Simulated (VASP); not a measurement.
# Tl (Im-3m) in VASP: further runs, part 2 of 2

VASP 6.6.1. The steps go on from the part before.

### Step 5. Relaxation of cell and atoms, r2SCAN, target pressure 20 GPa, at which the enthalpy is minimised

POSCAR

```
Tl
1.0
   -1.9559951735      1.9559951735      1.9559951735
    1.9559951735     -1.9559951735      1.9559951735
    1.9559951735      1.9559951735     -1.9559951735
Tl
1
Direct
    0.0000000000      0.0000000000      0.0000000000
```

INCAR.step1

```
ALGO     = Normal         # electronic algorithm
EDIFF    = 1E-4           # SCF threshold, eV
ENCUT    = 600            # plane-wave cutoff, eV
GGA      = PE             # functional
ISMEAR   = -1             # smearing method
LASPH    = True           # aspherical terms in the spheres
LCHARG   = False          # write CHGCAR
LREAL    = False          # projectors in reciprocal space
LWAVE    = True           # write WAVECAR
NELM     = 100            # most SCF steps
PREC     = Accurate       # precision mode
SIGMA    = 0.05           # smearing width, eV
```

INCAR.step2

```
ALGO     = Normal         # electronic algorithm
EDIFF    = 1E-6           # SCF threshold, eV
EDIFFG   = -0.01          # ionic threshold
ENCUT    = 600            # plane-wave cutoff, eV
IBRION   = 2              # ionic algorithm
ISIF     = 3              # what is computed and relaxed
ISMEAR   = -1             # smearing method
ISTART   = 1            
LASPH    = True           # aspherical terms in the spheres
LCHARG   = False          # write CHGCAR
LMIXTAU  = True         
LREAL    = False          # projectors in reciprocal space
LWAVE    = False          # write WAVECAR
METAGGA  = R2SCAN         # meta-GGA
NELM     = 100            # most SCF steps
NSW      = 60             # ionic steps
PREC     = Accurate       # precision mode
PSTRESS  = 200.0        
SIGMA    = 0.05           # smearing width, eV
```

KPOINTS

```
k-points
0
Gamma
  10 10 10
```

Potentials or basis: VASP PAW PBE potentials, release 64 (Tl_d).

The run is started by

```bash
$ cat potpaw_PBE.64/Tl_d/POTCAR > POTCAR
$ cp INCAR.step1 INCAR
$ mpirun -np 1 vasp_std > vasp.out
$ cp INCAR.step2 INCAR
$ mpirun -np 1 vasp_std > vasp.out
```

OUTCAR:

```text
EDIFF = 1E-6
   EDIFFG = -0.01
   ENCUT = 600
   IBRION = 2
   ISIF = 3
   ISMEAR = -1
   ISTART = 1
   LASPH = True
   LREAL = False
   METAGGA = R2SCAN
   NELM = 100
   NSW = 60
   PREC = Accurate
   PSTRESS = 200.0

 ion  position               nearest neighbor table
   1  0.000  0.000  0.000-

  LATTYP: Found a body centered cubic cell.
 ALAT       =     3.9119903470

  Lattice vectors:

 A1 = (  -1.9559951735,   1.9559951735,   1.9559951735)
 A2 = (   1.9559951735,  -1.9559951735,   1.9559951735)
 A3 = (   1.9559951735,   1.9559951735,  -1.9559951735)

Analysis of symmetry for initial positions (statically):
=====================================================================
 Subroutine PRICEL returns:
 Original cell was already a primitive cell.

 Routine SETGRP: Setting up the symmetry group for a
 body centered cubic supercell.

 Subroutine GETGRP returns: Found 48 space group operations
 (whereof 48 operations were pure point group operations)
 out of a pool of 48 trial point group operations.

The static configuration has the point symmetry O_h .

Analysis of symmetry for dynamics (positions and initial velocities):
=====================================================================
 Subroutine PRICEL returns:
 Original cell was already a primitive cell.

 Routine SETGRP: Setting up the symmetry group for a
 body centered cubic supercell.

 Subroutine GETGRP returns: Found 48 space group operations
 (whereof 48 operations were pure point group operations)
 out of a pool of 48 trial point group operations.

The dynamic configuration has the point symmetry O_h .

 Subroutine INISYM returns: Found 48 space group operations
 (whereof 48 operations are pure point group operations),
 and found     1 'primitive' translations

[... 115 lines left out ...]
  Thomas-Fermi vector in A             =   2.374222
   LORBIT       =      0    0 simple, 1 ext, 2 COOP (PROOUT), +10 PAW based schemes
   METAGGA = R2SCAN    functional components
   LHFCALC =     F    Hartree Fock is set to
   AEXX    =    0.0000 exact exchange contribution
   IVDW    =     0    specifies the selected vdW correction
   LEPSILON=     F    determine dielectric tensor
   LRPA    =     F    only Hartree local field effects (RPA)
 conjugate gradient relaxation of ions
 non-spin polarized calculation
  energy-cutoff  :      600.00
  volume of cell :       29.93
 maximum number of plane-waves:      1048
   NGX = 13   NGY = 13   NGZ = 13

--------------------------------------- Ionic step        1  -------------------------------------------

 number of electron      13.0000004 magnetization

 Free energy of the ion-electron system (eV)
  ---------------------------------------------------
  ext. energy  EPLUGINS =         0.00000000
  ---------------------------------------------------
  free energy    TOTEN  =       -53.18249704 eV

  energy without entropy =      -53.17983274  energy(sigma->0) =      -53.18116489

------------------------ aborting loop because EDIFF is reached ----------------------------------------

  FORCE on cell =-STRESS in cart. coord.  units (eV):
  Direction    XX          YY          ZZ          XY          YZ          ZX
  --------------------------------------------------------------------------------------
  -------------------------------------------------------------------------------------
  Total        0.0169071      0.0169071      0.0169071     -0.0000000     -0.0000000     -0.0000000
  in kB        0.9049345      0.9049345      0.9049345     -0.0000000     -0.0000000     -0.0000000
  external PRESSURE =    -199.0950655 kB  Pullay stress =     200.0000000 kB
[... 24 lines left out ...]
--------------------------------------- Ionic step        2  -------------------------------------------

 number of electron      13.0000002 magnetization

 E-fermi :  14.7706     XC(G=0): -14.3073

 val. band max:       14.7013111802   @ k =  -0.3000   0.5000   0.1000
 cond. band min:      14.8156803801   @ k =   0.5000   0.5000   0.4000
 fundamental gap:      0.1143691999
 Fermi energy:        14.7706159207

 k-point     1 :       0.0000    0.0000    0.0000
  band No.  band energies     occupation
      1      -1.3578      2.00000
      2       0.3625      2.00000
      3       0.3625      2.00000
      4       0.3625      2.00000
      5       1.8416      2.00000
      6       1.8416      2.00000
      7      27.9889      0.00000
      8      27.9889      0.00000
      9      27.9889      0.00000
     10      33.5116      0.00000
[... 409 lines left out ...]
--------------------------------------- Ionic step        5  -------------------------------------------

 number of electron      13.0000000 magnetization

 Free energy of the ion-electron system (eV)
  ---------------------------------------------------
  ext. energy  EPLUGINS =         0.00000000
  ---------------------------------------------------
  free energy    TOTEN  =       -52.83514717 eV

  energy without entropy =      -52.83254070  energy(sigma->0) =      -52.83384393

 E-fermi :   9.3594     XC(G=0): -12.2420

 val. band max:        9.2927795156   @ k =  -0.4000  -0.4000   0.2000
 cond. band min:       9.3937101719   @ k =   0.5000   0.5000   0.5000
 fundamental gap:      0.1009306562
 Fermi energy:         9.3594219808

 k-point     1 :       0.0000    0.0000    0.0000
  band No.  band energies     occupation
      1      -3.3746      2.00000
      2      -3.3746      2.00000
      3      -3.3746      2.00000
      4      -2.9838      2.00000
      5      -2.5987      2.00000
      6      -2.5987      2.00000
      7      22.9453      0.00000
      8      22.9453      0.00000
      9      22.9453      0.00000
     10      23.5700      0.00000
[... 331 lines left out ...]
  energy  without entropy=      -52.8325406963  energy(sigma->0) =      -52.83384393

  enthalpy is  TOTEN    =       -50.0207270634 eV   P V=        2.8144201035

 reached required accuracy - stopping structural energy minimisation
```

Run time: 2.3 min. Hardware: 1 thread of Intel Xeon 6975P-C (Granite Rapids), shared host; peak memory 0.19 GiB.

What came out:

```
Free energy                                                : -52.8351 eV
Relaxed volume                                             : 22.55 Å³/atom
Relaxed cell                                               : a = 3.082 Å, b = 3.082 Å, c = 3.082 Å, α = 109.47°, β = 109.47°, γ = 109.47°
Space group after relaxing (to 0.1 Å)                      : Im-3m (No. 229)
Energy change on relaxing (the run minimises the enthalpy) : +347.4 meV/atom
Ionic steps                                                : 5
Pressure after relaxing                                    : 20.0 GPa
Band gap on the k mesh                                     : zero (an odd number of electrons rules out a gap without spin polarisation)
```

The path:
| step | energy change (eV) | largest force (eV/Å) | pressure (GPa) | volume (Å³) |
| --- | --- | --- | --- | --- |
| 1 | 0.0000 | 0.0000 | 0.09 | 29.93 |
| 2 | 2.1946 | 0.0000 | 98.08 | 16.54 |
| 3 | 0.2930 | 0.0000 | 17.68 | 23.01 |
| 4 | 0.3255 | 0.0000 | 19.08 | 22.72 |
| 5 | 0.3474 | 0.0000 | 20.02 | 22.55 |

Final structure:
```
CELL_PARAMETERS angstrom
-1.77966 1.77966 1.77966
1.77966 -1.77966 1.77966
1.77966 1.77966 -1.77966
ATOMIC_POSITIONS crystal
Tl 0.00000 0.00000 0.00000
```

Caveat: the cell is relaxed towards a set pressure, so the run minimises the enthalpy, not the energy; the volume moved by over 15 % at a fixed basis, so the end points are rough; the PAW data sets were made with another functional, which shifts forces and pressure a little; spin-orbit coupling is left out, which moves the levels of the heavy elements.

### Step 6. Relaxation of cell and atoms, r2SCAN, target pressure 30 GPa, at which the enthalpy is minimised

POSCAR is that of step 5.

INCAR.step1

```
PREC = Accurate
ENCUT = 600
ISMEAR = -1
SIGMA = 0.05
LREAL = False
LASPH = True
NELM = 60
GGA = PE
ALGO = Normal
EDIFF = 1E-4
LWAVE = True
LCHARG = False
```

INCAR.step2

```
PREC = Accurate
ENCUT = 600
EDIFF = 1E-6
ISMEAR = -1
SIGMA = 0.05
LREAL = False
LASPH = True
NELM = 60
ALGO = Normal
ISIF = 3
LWAVE = False
LCHARG = False
METAGGA = R2SCAN
LMIXTAU = True
IBRION = 2
NSW = 60
EDIFFG = -0.01
PSTRESS = 300.0
ISTART = 1
```

KPOINTS

```
regular mesh
0
Gamma
  10 10 10
```

Potentials or basis: VASP PAW PBE potentials, release 64 (Tl_d).

The run is started by

```bash
$ cat potpaw_PBE.64/Tl_d/POTCAR > POTCAR
$ cp INCAR.step1 INCAR
$ mpirun -np 1 vasp_std > vasp.out
$ cp INCAR.step2 INCAR
$ mpirun -np 1 vasp_std > vasp.out
```

OUTCAR:

```text
PREC = Accurate
   ENCUT = 600
   EDIFF = 1E-6
   ISMEAR = -1
   LREAL = False
   LASPH = True
   NELM = 60
   ISIF = 3
   METAGGA = R2SCAN
   IBRION = 2
   NSW = 60
   EDIFFG = -0.01
   PSTRESS = 300.0
   ISTART = 1

 ion  position               nearest neighbor table
   1  0.000  0.000  0.000-

  LATTYP: Found a body centered cubic cell.
 ALAT       =     3.9119903470

  Lattice vectors:

 A1 = (  -1.9559951735,   1.9559951735,   1.9559951735)
 A2 = (   1.9559951735,  -1.9559951735,   1.9559951735)
 A3 = (   1.9559951735,   1.9559951735,  -1.9559951735)

Analysis of symmetry for initial positions (statically):
=====================================================================
 Subroutine PRICEL returns:
 Original cell was already a primitive cell.

 Routine SETGRP: Setting up the symmetry group for a
 body centered cubic supercell.

 Subroutine GETGRP returns: Found 48 space group operations
[... 284 lines left out ...]
  band No.  band energies     occupation
      1      -3.9472      2.00000
      2      -3.9472      2.00000
      3      -3.9472      2.00000
      4      -3.2603      2.00000
      5      -3.2603      2.00000
      6      -3.2162      2.00000
      7      22.0964      0.00000
      8      22.0964      0.00000
      9      22.0964      0.00000
     10      22.1400      0.00000
[... 483 lines left out ...]
--------------------------------------- Ionic step        9  -------------------------------------------

 number of electron      13.0000002 magnetization

 Free energy of the ion-electron system (eV)
  ---------------------------------------------------
  ext. energy  EPLUGINS =         0.00000000
  ---------------------------------------------------
  free energy    TOTEN  =       -52.60347316 eV

  energy without entropy =      -52.60165389  energy(sigma->0) =      -52.60256353

 E-fermi :  10.3808     XC(G=0): -12.6807

 val. band max:       10.2742301143   @ k =  -0.3000   0.5000   0.1000
 cond. band min:      10.4964228358   @ k =  -0.4000   0.4000   0.2000
 fundamental gap:      0.2221927215
 Fermi energy:        10.3807793492

 k-point     1 :       0.0000    0.0000    0.0000
  band No.  band energies     occupation
      1      -2.6700      2.00000
      2      -2.6158      2.00000
      3      -2.6158      2.00000
      4      -2.6158      2.00000
      5      -1.7139      2.00000
      6      -1.7139      2.00000
      7      23.9976      0.00000
      8      23.9976      0.00000
      9      23.9976      0.00000
     10      25.5453      0.00000
[... 331 lines left out ...]
  energy  without entropy=      -52.6016538921  energy(sigma->0) =      -52.60256353

  enthalpy is  TOTEN    =       -48.6633678557 eV   P V=        3.9401053054

 reached required accuracy - stopping structural energy minimisation
```

OSZICAR.step1:

```text
N       E                     dE             d eps       ncg     rms          rms(c)
DAV:   1     0.528781230882E+02    0.52878E+02   -0.73726E+03   972   0.127E+03
DAV:   2    -0.171189113989E+01   -0.54590E+02   -0.53597E+02   982   0.240E+02
DAV:   3    -0.224661038822E+01   -0.53472E+00   -0.53431E+00  1086   0.231E+01
DAV:   4    -0.224917827075E+01   -0.25679E-02   -0.25677E-02  1044   0.180E+00
DAV:   5    -0.224921192535E+01   -0.33655E-04   -0.33654E-04  1030   0.204E-01    0.191E+00
DAV:   6    -0.222853545957E+01    0.20676E-01   -0.39626E-02  1014   0.203E+00    0.137E+00
DAV:   7    -0.222494398819E+01    0.35915E-02   -0.13115E-02   986   0.115E+00    0.578E-01
DAV:   8    -0.222476340100E+01    0.18059E-03   -0.42879E-04  1010   0.233E-01    0.286E-02
DAV:   9    -0.222476710171E+01   -0.37007E-05   -0.36129E-06   522   0.230E-02
   1 F= -.22247671E+01 E0= -.22233953E+01  d E =-.274365E-02
```

It took 4 min on 1 thread of Intel Xeon 6975P-C (Granite Rapids), shared host; peak memory 0.19 GiB.

Results:

```yaml
Free_energy: -52.6035 eV
Relaxed_volume: 21.04 Å³/atom
Relaxed_cell: a = 3.012 Å, b = 3.012 Å, c = 3.012 Å, α = 109.47°, β = 109.47°, γ = 109.47°
Space_group_after_relaxing_to_0.1_Å: Im-3m (No. 229)
Energy_change_on_relaxing_the_run_minimises_the_enthalpy: +579.0 meV/atom
Ionic_steps: 9
Pressure_after_relaxing: 30.0 GPa
Band_gap_on_the_k_mesh: zero (an odd number of electrons rules out a gap without spin polarisation)
```

Step by step:
```tsv
step	energy change (eV)	largest force (eV/Å)	pressure (GPa)	volume (Å³)
1	0.0000	0.0000	0.09	29.93
2	8.5955	0.0000	400.12	11.66
3	0.0762	0.0000	7.00	25.97
4	0.2138	0.0000	14.05	23.81
5	0.6654	0.0000	33.74	20.61
6	0.5635	0.0000	29.36	21.13
7	0.5926	0.0000	30.59	20.97
8	0.5542	0.0000	28.96	21.18
9	0.5790	0.0000	30.01	21.04
```

Final structure:
```
Tl
1.0
    -1.73918    1.73918    1.73918
     1.73918   -1.73918    1.73918
     1.73918    1.73918   -1.73918
Tl
1
Direct
  0.00000 0.00000 0.00000
```

Caveat: the cell is relaxed towards a set pressure, so the run minimises the enthalpy, not the energy; the volume moved by over 15 % at a fixed basis, so the end points are rough; the PAW data sets were made with another functional, which shifts forces and pressure a little; spin-orbit coupling is left out, which moves the levels of the heavy elements.

### Step 7. Summary

| cell | gap on the mesh (eV) | pressure (GPa) |
| --- | --- | --- |
| relaxed to 2 GPa | none | 2.0 |
| relaxed to 5 GPa | none | 5.0 |
| relaxed to 10 GPa | none | 10.0 |
| relaxed to 20 GPa | none | 20.0 |
| relaxed to 30 GPa | none | 30.0 |

Alike in all rows: task relaxation of cell and atoms; level r2SCAN; potentials or basis VASP PAW PBE potentials, release 64 (Tl_d); no spin polarisation; k mesh 10 × 10 × 10; cutoff (eV) 600; smearing fermi-dirac 0.05 eV.

Caveats: the cell is relaxed towards a set pressure, so the run minimises the enthalpy, not the energy; the PAW data sets were made with another functional, which shifts forces and pressure a little; spin-orbit coupling is left out, which moves the levels of the heavy elements; the volume moved by over 15 % at a fixed basis, so the end points are rough (at least some runs).

Absolute energies hang on the potentials; compare differences alone.

The gap in the log of VASP goes by the Fermi energy; the results here count the filled bands.